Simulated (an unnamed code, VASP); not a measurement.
# Si3Br: VASP beside the unnamed code

```
CELL_PARAMETERS angstrom
-2.67836 2.67836 3.61149
2.67836 -2.67836 3.61149
2.67836 2.67836 -3.61149
ATOMIC_POSITIONS crystal
Si 0.07304 0.57304 0.50000
Si 0.42696 0.92696 0.50000
Si 0.75000 0.25000 0.50000
Br 0.00000 0.00000 0.00000
```

Alike in both runs: functional PBE; k mesh 6 × 6 × 6; occupations gaussian, width 0.2 eV; no spin polarisation.

The unnamed code relaxed the structure, and its values are those at the end. VASP's run is a single point on that final structure, the one shown.

|  | VASP | unnamed code |
| --- | --- | --- |
| version | VASP 6.6.1 | unnamed code |
| potentials or method | VASP PAW PBE potentials, release 64 (Si, Br) | scalar-relativistic, plane waves, PAW |
| plane-wave cutoff (eV) | 500 | 420 |
| valence electrons in the cell | 19 | 19 |

|  | VASP | unnamed code | unnamed code less VASP |
| --- | --- | --- | --- |
| gap on the k mesh at the Fermi level (eV) | none | none | - |
| pressure (GPa) | 0.1 | 0.1 | +0.01 |

A gap of «none» marks a metal or a gap that the smearing closes.

Time and hardware:

- unnamed code: 43 s of wall time on 1 thread of an Intel Xeon at 2.7 GHz, started by `dft run input.yaml --threads 1 --pin off --max-ram 2560MiB --backend cpu --events-out ev --progress --plain --runs-dir out`.

Each run was timed once on a host shared with other jobs, which can slow it. The unnamed code's time covers its whole relaxation, of 7 steps. The unnamed code was a development build.
